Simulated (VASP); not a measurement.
# NbH2 (Fm-3m) in VASP: further runs, part 2 of 2

VASP 6.6.1. The steps go on from the part before.

### 3 Single point, PBEsol

This run uses another cell than the first one, of 7.61 Å³/atom.

The input, INCAR:

```
PREC = Accurate ; ENCUT = 520
EDIFF = 1E-6 ; ISMEAR = -1
SIGMA = 0.05 ; LREAL = F
LASPH = T ; NELM = 60
ALGO = Normal ; ISIF = 2
LWAVE = F ; LCHARG = F
GGA = PS ; NBANDS = 14
```

The input, KPOINTS:

```
regular mesh
0
Gamma
  16 16 16
```

The input, POSCAR:

```
NbH2
1.0
    0.0000000000      2.2515687846      2.2515687846
    2.2515687846      0.0000000000      2.2515687846
    2.2515687846      2.2515687846      0.0000000000
Nb H
1 2
Direct
    0.0000000000      0.0000000000      0.0000000000
    0.2500000000      0.2500000000      0.2500000000
    0.7500000000      0.7500000000      0.7500000000
```

Potentials or basis: VASP PAW PBE potentials, release 64 (Nb_sv, H).

Started as:

```
$ cat potpaw_PBE.64/Nb_sv/POTCAR potpaw_PBE.64/H/POTCAR > POTCAR
$ mpirun -np 1 vasp_std > vasp.out
```

OUTCAR:

```text
PREC = Accurate
   ENCUT = 520
   EDIFF = 1E-6
   ISMEAR = -1
   LREAL = F
   LASPH = T
   NELM = 60
   ISIF = 2
   GGA = PS

 ion  position               nearest neighbor table
   1  0.000  0.000  0.000-   3 1.95   3 1.95   3 1.95   2 1.95   3 1.95   2 1.95   2 1.95   2 1.95

   2  0.250  0.250  0.250-   1 1.95   1 1.95   1 1.95   1 1.95
   3  0.750  0.750  0.750-   1 1.95   1 1.95   1 1.95   1 1.95

  LATTYP: Found a face centered cubic cell.
 ALAT       =     4.5031375692

  Lattice vectors:

 A1 = (   0.0000000000,   2.2515687846,   2.2515687846)
 A2 = (   2.2515687846,   0.0000000000,   2.2515687846)
 A3 = (   2.2515687846,   2.2515687846,   0.0000000000)

Analysis of symmetry for initial positions (statically):
=====================================================================
 Subroutine PRICEL returns:
 Original cell was already a primitive cell.

 Routine SETGRP: Setting up the symmetry group for a
 face centered cubic supercell.

 Subroutine GETGRP returns: Found 48 space group operations
 (whereof 48 operations were pure point group operations)
 out of a pool of 48 trial point group operations.

The static configuration has the point symmetry O_h .

Analysis of symmetry for dynamics (positions and initial velocities):
=====================================================================
 Subroutine PRICEL returns:
 Original cell was already a primitive cell.

 Routine SETGRP: Setting up the symmetry group for a
 face centered cubic supercell.

 Subroutine GETGRP returns: Found 48 space group operations
 (whereof 48 operations were pure point group operations)
 out of a pool of 48 trial point group operations.

The dynamic configuration has the point symmetry O_h .

 Subroutine INISYM returns: Found 48 space group operations
 (whereof 48 operations are pure point group operations),
 and found     1 'primitive' translations

----------------------------------------------------------------------------------------

[... 118 lines left out ...]
   LORBIT       =      0    0 simple, 1 ext, 2 COOP (PROOUT), +10 PAW based schemes
   GGA     = PS    functional components
   LHFCALC =     F    Hartree Fock is set to
   AEXX    =    0.0000 exact exchange contribution
   IVDW    =     0    specifies the selected vdW correction
   LEPSILON=     F    determine dielectric tensor
   LRPA    =     F    only Hartree local field effects (RPA)
 non-spin polarized calculation
  energy-cutoff  :      520.00
  volume of cell :       22.83
 maximum number of plane-waves:       636
   NGX = 11   NGY = 11   NGZ = 11

 number of electron      14.9999997 magnetization

 Free energy of the ion-electron system (eV)
  ---------------------------------------------------
  ext. energy  EPLUGINS =         0.00000000
  ---------------------------------------------------
  free energy    TOTEN  =       -18.50461176 eV

  energy without entropy =      -18.49725649  energy(sigma->0) =      -18.50093413

 E-fermi :  10.3552     XC(G=0): -12.3583

 val. band max:       10.3413406864   @ k =  -0.2500   0.2500   0.0625
 cond. band min:      10.3657250366   @ k =   0.2500   0.1875   0.0625
 fundamental gap:      0.0243843501
 Fermi energy:        10.3552356982

 k-point     1 :       0.0000    0.0000    0.0000
  band No.  band energies     occupation
      1     -44.9228      2.00000
      2     -20.6854      2.00000
      3     -20.6854      2.00000
      4     -20.6854      2.00000
      5      -0.5553      2.00000
      6       8.9144      2.00000
      7       8.9144      2.00000
      8       8.9144      2.00000
      9       9.2186      2.00000
     10      11.6843      0.00000
     11      11.6843      0.00000
     12      22.8793      0.00000
     13      23.8302      0.00000
     14      23.8302      0.00000
[... 377 lines left out ...]
      1     -44.9127      2.00000
      2     -20.7627      2.00000
      3     -20.7061      2.00000
      4     -20.6907      2.00000
      5      -0.2583      2.00000
      6       7.0599      2.00000
      7       9.0580      2.00000
      8       9.0830      2.00000
      9      11.4261      0.00000
     10      11.4375      0.00000
     11      11.6782      0.00000
     12      21.0145      0.00000
     13      24.0574      0.00000
     14      24.5853      0.00000

 [... further k-points ...]
[... 5 lines left out ...]
  --------------------------------------------------------------------------------------
  -------------------------------------------------------------------------------------
  Total        0.2130620      0.2130620      0.2130620      0.0000000     -0.0000000     -0.0000000
  in kB       14.9530907     14.9530907     14.9530907      0.0000000     -0.0000000     -0.0000000
  external PRESSURE =      14.9530907 kB  Pullay stress =       0.0000000 kB

 VOLUME and BASIS-vectors are now :
 -----------------------------------------------------------------------------
  energy-cutoff  :      520.00
  volume of cell :       22.83
      direct lattice vectors                 reciprocal lattice vectors
     0.000000000  2.251568785  2.251568785    -0.222067388  0.222067388  0.222067388
     2.251568785  0.000000000  2.251568785     0.222067388 -0.222067388  0.222067388
     2.251568785  2.251568785  0.000000000     0.222067388  0.222067388 -0.222067388

 POSITION                                       TOTAL-FORCE (eV/Angst)
 -----------------------------------------------------------------------------------
      0.00000      0.00000      0.00000        -0.000000     -0.000000     -0.000000
      1.12578      1.12578      1.12578        -0.000000     -0.000000     -0.000000
      3.37735      3.37735      3.37735         0.000000      0.000000      0.000000
 -----------------------------------------------------------------------------------
    total drift:                               -0.000000      0.000000      0.000000

  FREE ENERGIE OF THE ION-ELECTRON SYSTEM (eV)
  ---------------------------------------------------
  free  energy   TOTEN  =       -18.5046117617 eV

  energy  without entropy=      -18.4972564898  energy(sigma->0) =      -18.50093413
```

OSZICAR:

```text
N       E                     dE             d eps       ncg     rms          rms(c)
DAV:   1     0.121367997682E+03    0.12137E+03   -0.78958E+03  4076   0.106E+03
DAV:   2    -0.148502977873E+02   -0.13622E+03   -0.12881E+03  4774   0.377E+02
DAV:   3    -0.196585220293E+02   -0.48082E+01   -0.45946E+01  6040   0.615E+01
DAV:   4    -0.198881968404E+02   -0.22967E+00   -0.22917E+00  5274   0.121E+01
DAV:   5    -0.198947112651E+02   -0.65144E-02   -0.65135E-02  6068   0.175E+00    0.984E+00
DAV:   6    -0.186556451824E+02    0.12391E+01   -0.13629E+00  6342   0.138E+01    0.310E+00
DAV:   7    -0.185064726696E+02    0.14917E+00   -0.35036E-01  6820   0.583E+00    0.806E-01
DAV:   8    -0.185044908485E+02    0.19818E-02   -0.28432E-02  5536   0.207E+00    0.315E-01
DAV:   9    -0.185047149629E+02   -0.22411E-03   -0.31448E-03  6722   0.558E-01    0.755E-02
DAV:  10    -0.185046127698E+02    0.10219E-03   -0.22695E-04  4400   0.131E-01    0.117E-02
DAV:  11    -0.185046132750E+02   -0.50520E-06   -0.14419E-05  5804   0.324E-02    0.609E-03
DAV:  12    -0.185046121851E+02    0.10899E-05   -0.61687E-07  2860   0.988E-03    0.346E-03
DAV:  13    -0.185046117617E+02    0.42336E-06   -0.27618E-07  2240   0.679E-03
   1 F= -.18504612E+02 E0= -.18500934E+02  d E =-.735527E-02
```

stdout:

```text
POSCAR found type information on POSCAR NbH
 POSCAR found :  2 types and       3 ions
 scaLAPACK will be used
 -----------------------------------------------------------------------------
|                                                                             |
|                                                                             |
|     You enforced a specific xc type in the INCAR file but a different       |
|     I HOPE YOU KNOW WHAT YOU ARE DOING!                                     |
|                                                                             |
 -----------------------------------------------------------------------------

 LDA part: xc-table for (Slater+PW92), standard interpolation
 POSCAR, INCAR and KPOINTS ok, starting setup
 FFT: planning ... GRIDC
 FFT: planning ... GRID_SOFT
 FFT: planning ... GRID
 WAVECAR not read
 entering main loop
```

Wall time 33 s (1 thread of Oxide Virtual Turin-like, shared host); peak memory 0.14 GiB.

Results:

```yaml
Free_energy: -18.5046 eV
Pressure: 1.5 GPa
Band_gap_on_the_k_mesh: zero (an odd number of electrons rules out a gap without spin polarisation)
```

Caveat: the PAW data sets were made with another functional, which shifts forces and pressure a little; an odd number of electrons without spin polarisation forces a metal; a magnetic or distorted state may lie lower.

The gap in the log of VASP goes by the Fermi energy; the results here count the filled bands.